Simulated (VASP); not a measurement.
# PtSe2 (P-3m1) in VASP: single point with HSE06

Aim: the single point of PtSe2 with HSE06.

Program: VASP 6.6.1. These are calculated values, not measurements. Logs are shortened: lines on timing, memory, paths and dates and some standing lists are left out, and cuts for length are marked.

**1. The cell of the first run**

It takes space group P-3m1 (No. 164, trigonal). The conventional cell has a = 3.772 Å, b = 3.772 Å, c = 5.339 Å, α = 90.00°, β = 90.00°, γ = 120.00°. Within 3.3 Å of Pt (site symmetry -3m) lie 6 Se at 2.53 Å. Se (site symmetry 3m) has 3 Pt at 2.53 Å and 6 Se at 3.36 to 3.53 Å within 3.6 Å.

**2. Single point, HSE06 (strain +1.2%)**

The input, POSCAR:

```
PtSe2
1.0
    3.7722852866      0.0000000000      0.0000000000
   -1.8861426433      3.2668948885      0.0000000000
    0.0000000000      0.0000000000      5.3387746858
Pt Se
1 2
Direct
    0.0000000000      0.0000000000      0.0000000000
    0.3333333333      0.6666666667      0.2398864153
    0.6666666667      0.3333333333      0.7601135847
```

The input, INCAR.step1:

```
SYSTEM = PtSe2
ALGO = Normal ; EDIFF = 1E-5
ENCUT = 520 ; GGA = PE
ISIF = 2 ; ISMEAR = -1
KPAR = 4 ; LASPH = .TRUE.
LCHARG = .FALSE. ; LREAL = .FALSE.
LWAVE = .TRUE. ; NBANDS = 18
NELM = 100 ; PREC = Accurate
SIGMA = 0.02
```

The input, INCAR.step2:

```
SYSTEM = PtSe2
ALGO = Normal ; EDIFF = 1E-7
ENCUT = 520 ; GGA = PE
HFSCREEN = 0.2079 ; ISIF = 2
ISMEAR = -1 ; ISTART = 1
KPAR = 4 ; LASPH = .TRUE.
LCHARG = .FALSE. ; LHFCALC = .TRUE.
LREAL = .FALSE. ; LWAVE = .FALSE.
NBANDS = 18 ; NELM = 100
PREC = Accurate ; PRECFOCK = Normal
SIGMA = 0.02
```

The input, KPOINTS:

```
k-points
0
G
  6 6 4
  0 0 0
```

Potentials or basis: VASP PAW PBE potentials, release 64 (Pt, Se).

Started as:

```bash
$ cat potpaw_PBE.64/Pt/POTCAR potpaw_PBE.64/Se/POTCAR > POTCAR
$ cp INCAR.step1 INCAR
$ mpirun -np 4 vasp_std > vasp.out
$ cp INCAR.step2 INCAR
$ mpirun -np 4 vasp_std > vasp.out
```

OUTCAR:

```text
SYSTEM = PtSe2
   EDIFF = 1E-7
   ENCUT = 520
   GGA = PE
   HFSCREEN = 0.2079
   ISIF = 2
   ISMEAR = -1
   ISTART = 1
   LASPH = .TRUE.
   LHFCALC = .TRUE.
   LREAL = .FALSE.
   NELM = 100
   PREC = Accurate
   PRECFOCK = Normal

 ion  position               nearest neighbor table
   1  0.000  0.000  0.000-   2 2.53   3 2.53   2 2.53   3 2.53   3 2.53   2 2.53
   2  0.333  0.667  0.240-   1 2.53   1 2.53   1 2.53
   3  0.667  0.333  0.760-   1 2.53   1 2.53   1 2.53

  LATTYP: Found a hexagonal cell.
 ALAT       =     3.7722852866
 C/A-ratio  =     1.4152627069

  Lattice vectors:

 A1 = (   3.7722852866,   0.0000000000,   0.0000000000)
 A2 = (  -1.8861426433,   3.2668948885,   0.0000000000)
 A3 = (   0.0000000000,   0.0000000000,   5.3387746858)

Analysis of symmetry for initial positions (statically):
=====================================================================
 Subroutine PRICEL returns:
 Original cell was already a primitive cell.

 Routine SETGRP: Setting up the symmetry group for a
 hexagonal supercell.

 Subroutine GETGRP returns: Found 12 space group operations
 (whereof 12 operations were pure point group operations)
 out of a pool of 24 trial point group operations.

The static configuration has the point symmetry D_3d.

Analysis of symmetry for dynamics (positions and initial velocities):
=====================================================================
 Subroutine PRICEL returns:
 Original cell was already a primitive cell.

 Routine SETGRP: Setting up the symmetry group for a
 hexagonal supercell.

 Subroutine GETGRP returns: Found 12 space group operations
 (whereof 12 operations were pure point group operations)
 out of a pool of 24 trial point group operations.

The dynamic configuration has the point symmetry D_3d.

 Subroutine INISYM returns: Found 12 space group operations
 (whereof 12 operations are pure point group operations),
 and found     1 'primitive' translations

----------------------------------------------------------------------------------------

                                     Primitive cell

  volume of cell :      65.7932

  direct lattice vectors                    reciprocal lattice vectors
     3.772285287  0.000000000  0.000000000     0.265091297  0.153050532  0.000000000
    -1.886142643  3.266894888  0.000000000     0.000000000  0.306101064  0.000000000
     0.000000000  0.000000000  5.338774686     0.000000000  0.000000000  0.187308897

  length of vectors
     3.772285287  3.772285287  5.338774686     0.306101064  0.306101064  0.187308897

  position of ions in fractional coordinates (direct lattice)
     0.000000000  0.000000000  0.000000000
     0.333333333  0.666666667  0.239886415
     0.666666667  0.333333333  0.760113585

  ion indices of the primitive-cell ions
   primitive index   ion index
                 1           1
                 2           2
                 3           3

----------------------------------------------------------------------------------------

 KPOINTS: k-points

Automatic generation of k-mesh.
 Grid dimensions read from file:
 generate k-points for:    6    6    4

 Generating k-lattice:

  Cartesian coordinates                     Fractional coordinates (reciprocal lattice)
     0.044181883  0.025508422  0.000000000     0.166666667  0.000000000  0.000000000
     0.000000000  0.051016844  0.000000000     0.000000000  0.166666667  0.000000000
     0.000000000  0.000000000  0.046827224     0.000000000  0.000000000  0.250000000

  Length of vectors
     0.051016844  0.051016844  0.046827224

  Shift w.r.t. Gamma in fractional coordinates (k-lattice)
     0.000000000  0.000000000  0.000000000

 Subroutine IBZKPT returns following result:
 ===========================================

 Found     24 irreducible k-points:

 Following reciprocal coordinates:
            Coordinates               Weight
  0.000000  0.000000  0.000000      1.000000
  0.166667 -0.000000  0.000000      6.000000
  0.333333  0.000000  0.000000      6.000000
  0.500000  0.000000  0.000000      3.000000
  0.166667  0.166667  0.000000      6.000000
  0.333333  0.166667  0.000000     12.000000
[... 16 lines left out ...]
  0.333333  0.166667  0.500000     12.000000
  0.333333  0.333333  0.500000      2.000000
   k-points           NKPTS =     24   k-points in BZ     NKDIM =    144   number of bands    NBANDS=     18
   number of dos      NEDOS =    301   number of ions     NIONS =      3
   total plane-waves  NPLWV =  31360
   dimension x,y,z NGX =    28 NGY =   28 NGZ =   40
   dimension x,y,z NGXF=    56 NGYF=   56 NGZF=   80
   ions per type =               1   2
   NGX,Y,Z   is equivalent  to a cutoff of  12.34, 12.34, 12.46 a.u.
   NGXF,Y,Z  is equivalent  to a cutoff of  24.68, 24.68, 24.91 a.u.
 SYSTEM =  PtSe2
   PREC   = accura    normal or accurate (medium, high low for compatibility)
   ISTART =      1    job   : 0-new  1-cont  2-samecut
   ICHARG =      0    charge: 1-file 2-atom 10-const
   ISPIN  =      1    spin polarized calculation?
   LNONCOLLINEAR =      F non collinear calculations
   LSORBIT =      F    spin-orbit coupling
   LASPH  =      T    aspherical Exc in radial PAW
   ENCUT  =  520.0 eV  38.22 Ry    6.18 a.u.   7.01  7.01  9.93*2*pi/ulx,y,z
   NELM   =    100;   NELMIN=  2; NELMDL=  0     # of ELM steps
   EDIFF  = 0.1E-06   stopping-criterion for ELM
   LREAL  =      F    real-space projection
   EDIFFG = 0.1E-05   stopping-criterion for IOM
   NSW    =      0    number of steps for IOM
   IBRION =     -1    ionic relax: 0-MD 1-quasi-New 2-CG
   NFREE  =      0    steps in history (QN), initial steepest desc. (CG)
   ISIF   =      2    stress and relaxation
   ISYM   =      3    0-nonsym 1-usesym 2-fastsym
   POTIM  = 0.5000    time-step for ionic-motion
   TEBEG  =    0.0;   TEEND  =   0.0 temperature during run
   PSTRESS=    0.0 pullay stress
   NELECT =      22.0000    total number of electrons
   NUPDOWN=      -1.0000    fix difference up-down
   EMIN   =  10.00;   EMAX   =-10.00  energy-range for DOS
   EFERMI =   0.00;   METHOD = LEGACY
   ISMEAR =    -1;   SIGMA  =   0.02  broadening in eV -4-tet -1-fermi 0-gaus
   EFERMI_NEDOS =   21; number of points for ismear=-14 and -15
   IALGO  =     38    algorithm
   IMIX   =      1    mixing-type and parameters
     AMIX     =   0.40;   BMIX     =  1.00
     AMIX_MAG =   1.60;   BMIX_MAG =  1.00
  volume/ion in A,a.u.               =      21.93       148.00
  Fermi-wavevector in a.u.,A,eV,Ry     =   1.136289  2.147274 17.567185  1.291152
  Thomas-Fermi vector in A             =   2.272994
   LORBIT       =      0    0 simple, 1 ext, 2 COOP (PROOUT), +10 PAW based schemes
   GGA     = PE    functional components
   LHFCALC =     T    Hartree Fock is set to
   PRECFOCK=normal    Normal, Fast or Accurate (Low or Medium for compatibility)
   ENCUT4O =  -1.0   cutoff for four orbital integrals eV
   NKREDX  =     1    reduce k-point grid by
   NKREDY  =     1    reduce k-point grid by
   NKREDZ  =     1    reduce k-point grid by
   AEXX    =    0.2500 exact exchange contribution
   HFSCREEN=    0.2079 screening length (either q_TF or 0.3 A-1)
   HFSCREENC=   0.2079 screening length for correlation (either q_TF or 0.3 A-1)
   ENCUTFOCK=  -1.0 apply spherical cutoff to Coloumb kernel
   IVDW    =     0    specifies the selected vdW correction
   LEPSILON=     F    determine dielectric tensor
   LRPA    =     F    only Hartree local field effects (RPA)
 non-spin polarized calculation
  energy-cutoff  :      520.00
  volume of cell :       65.79
 maximum number of plane-waves:      1797
  NGX = 24; NGY = 24; NGZ = 32

 number of electron      21.9999998 magnetization

 Free energy of the ion-electron system (eV)
  ---------------------------------------------------
  ext. energy  EPLUGINS =         0.00000000
  ---------------------------------------------------
  free energy    TOTEN  =       -17.21707383 eV

  energy without entropy =      -17.21707028  energy(sigma->0) =      -17.21707206

 E-fermi :   5.5310     XC(G=0):  -8.4299

 val. band max:        5.3852367977   @ k =   0.0000   0.0000   0.0000
 cond. band min:       5.7149032423   @ k =   0.0000   0.3333   0.2500
 fundamental gap:      0.3296664445
 Fermi energy:         5.5309596066

 k-point     1 :       0.0000    0.0000    0.0000
  band No.  band energies     occupation
      1     -11.5555      2.00000
      2      -8.8956      2.00000
      3      -2.3720      2.00000
      4      -1.7170      2.00000
      5      -1.7170      2.00000
      6       0.4605      2.00000
[... 10 lines left out ...]
     17      13.3508      0.00000
     18      17.4587      0.00000

 k-point     2 :       0.1667   -0.0000    0.0000
  band No.  band energies     occupation
      1     -11.2412      2.00000
      2      -9.0054      2.00000
      3      -2.0195      2.00000
      4      -1.5481      2.00000
      5      -1.5038      2.00000
      6       0.1151      2.00000
[... 10 lines left out ...]
     17      14.2696      0.00000
     18      15.1583      0.00000

 k-point     3 :       0.3333    0.0000    0.0000
  band No.  band energies     occupation
      1     -10.4539      2.00000
      2      -9.2688      2.00000
      3      -1.8860      2.00000
      4      -1.1258      2.00000
      5      -0.8827      2.00000
      6      -0.6310      2.00000
[... 10 lines left out ...]
     17      14.0929      0.00000
     18      14.9624      0.00000

 k-point     4 :       0.5000    0.0000    0.0000
  band No.  band energies     occupation
      1      -9.6956      2.00000
      2      -9.6777      2.00000
      3      -2.6203      2.00000
      4      -1.0461      2.00000
      5      -0.6399      2.00000
      6       0.5409      2.00000
[... 10 lines left out ...]
     17      13.5894      0.00000
     18      17.1515      0.00000

 k-point     5 :       0.1667    0.1667    0.0000
  band No.  band energies     occupation
      1     -10.6877      2.00000
      2      -9.1810      2.00000
      3      -1.4429      2.00000
      4      -1.3294      2.00000
      5      -1.2613      2.00000
      6      -0.4738      2.00000
[... 10 lines left out ...]
     17      14.0148      0.00000
     18      14.5610      0.00000

 k-point     6 :       0.3333    0.1667    0.0000
  band No.  band energies     occupation
      1      -9.9204      2.00000
      2      -9.4392      2.00000
      3      -2.1680      2.00000
      4      -1.2509      2.00000
      5      -0.6802      2.00000
      6      -0.3392      2.00000
[... 10 lines left out ...]
     17      14.9855      0.00000
     18      15.3906      0.00000

 k-point     7 :       0.3333    0.3333    0.0000
  band No.  band energies     occupation
      1      -9.5658      2.00000
      2      -9.5658      2.00000
      3      -1.9926      2.00000
      4      -1.3679      2.00000
      5      -1.3679      2.00000
      6      -0.0386      2.00000
[... 10 lines left out ...]
     17      14.8832      0.00000
     18      16.3339      0.00000

 k-point     8 :       0.0000    0.0000    0.2500
  band No.  band energies     occupation
      1     -11.3811      2.00000
      2      -9.2753      2.00000
      3      -1.7637      2.00000
      4      -1.6988      2.00000
      5      -1.6988      2.00000
      6       0.4494      2.00000
[... 10 lines left out ...]
     17      13.1359      0.00000
     18      16.0917      0.00000
[... 229 lines left out ...]
     17      14.0949      0.00000
     18      14.1457      0.00000

 k-point    20 :       0.3333    0.0000    0.5000
  band No.  band energies     occupation
      1     -10.1438      2.00000
      2      -9.6152      2.00000
      3      -2.2198      2.00000
      4      -1.3313      2.00000
      5      -1.2020      2.00000
      6      -0.0725      2.00000
[... 10 lines left out ...]
     17      15.3487      0.00000
     18      16.0013      0.00000

 k-point    21 :       0.5000    0.0000    0.5000
  band No.  band energies     occupation
      1      -9.8255      2.00000
      2      -9.4688      2.00000
      3      -2.8973      2.00000
      4      -1.1885      2.00000
      5      -0.6900      2.00000
      6      -0.2701      2.00000
[... 10 lines left out ...]
     17      15.3022      0.00000
     18      16.1907      0.00000

 k-point    22 :       0.1667    0.1667    0.5000
  band No.  band energies     occupation
      1     -10.3249      2.00000
      2      -9.6447      2.00000
      3      -1.9408      2.00000
      4      -1.4928      2.00000
      5      -0.8713      2.00000
      6      -0.1476      2.00000
[... 10 lines left out ...]
     17      14.3389      0.00000
     18      14.6454      0.00000

 k-point    23 :       0.3333    0.1667    0.5000
  band No.  band energies     occupation
      1      -9.7645      2.00000
      2      -9.5563      2.00000
      3      -2.3845      2.00000
      4      -1.5302      2.00000
      5      -0.6995      2.00000
      6      -0.0097      2.00000
[... 10 lines left out ...]
     17      14.3270      0.00000
     18      15.6796      0.00000

 k-point    24 :       0.3333    0.3333    0.5000
  band No.  band energies     occupation
      1      -9.5473      2.00000
      2      -9.5473      2.00000
      3      -1.6320      2.00000
      4      -1.6320      2.00000
      5      -1.5429      2.00000
      6       0.2749      2.00000
[... 10 lines left out ...]
     17      13.5548      0.00000
     18      16.1856      0.00000

------------------------ aborting loop because EDIFF is reached ----------------------------------------

  FORCE on cell =-STRESS in cart. coord.  units (eV):
  Direction    XX          YY          ZZ          XY          YZ          ZX
  --------------------------------------------------------------------------------------
  -------------------------------------------------------------------------------------
  Total       -1.5684770     -1.5684770     -0.3854272      0.0000000      0.0000000      0.0000000
  in kB      -38.1950833    -38.1950833     -9.3858081      0.0000000      0.0000000      0.0000000
  external PRESSURE =     -28.5919916 kB  Pullay stress =       0.0000000 kB

 VOLUME and BASIS-vectors are now :
 -----------------------------------------------------------------------------
  energy-cutoff  :      520.00
  volume of cell :       65.79
      direct lattice vectors                 reciprocal lattice vectors
     3.772285287  0.000000000  0.000000000     0.265091297  0.153050532  0.000000000
    -1.886142643  3.266894888  0.000000000     0.000000000  0.306101064  0.000000000
     0.000000000  0.000000000  5.338774686     0.000000000  0.000000000  0.187308897

 POSITION                                       TOTAL-FORCE (eV/Angst)
 -----------------------------------------------------------------------------------
      0.00000      0.00000      0.00000         0.000000      0.000000     -0.000000
     -0.00000      2.17793      1.28070         0.000000     -0.000000     -0.322235
      1.88614      1.08896      4.05808        -0.000000      0.000000      0.322235
 -----------------------------------------------------------------------------------
    total drift:                               -0.000000     -0.000000     -0.000000

  FREE ENERGIE OF THE ION-ELECTRON SYSTEM (eV)
  ---------------------------------------------------
  free  energy   TOTEN  =       -17.2170738327 eV

  energy  without entropy=      -17.2170702827  energy(sigma->0) =      -17.21707206
```

It took 43 min on 4 MPI ranks of Intel Xeon Platinum 8259CL at 2.50GHz (Skylake/Cascade Lake), shared host; peak memory 0.31 GiB.

Results:

| Property | Result |
| --- | --- |
| Free energy | -17.2171 eV |
| Pressure | -2.9 GPa |
| Largest force | 0.322 eV/Å |
| Band gap on the k mesh | 0.33 eV (least direct gap 1.44 eV) |

Forces on the atoms (eV/Å):
```
Pt   0.000  0.000  0.000
Se   0.000  0.000 -0.322
Se   0.000  0.000  0.322
```

Levels at points of the mesh, in eV from the valence-band top:
```csv
k point,band 9,band 10,band 11,band 12,band 13,band 14
"(0.00, 0.00, 0.00)",-1.34,-1.34,0.00,1.85,1.85,4.36
"(0.50, 0.00, 0.00)",-3.81,-3.77,-3.58,1.07,2.50,5.05
"(0.00, 0.00, 0.50)",-2.37,-1.62,-1.62,2.46,2.46,5.24
"(0.50, 0.00, 0.50)",-4.01,-3.28,-1.84,1.46,1.78,4.85
```

Caveat: the cell differs from its parent crystal (strain +1.2%); the PAW data sets were made with another functional, which shifts forces and pressure a little; spin-orbit coupling is left out, which moves the levels of the heavy elements. A k mesh can miss the band edges.
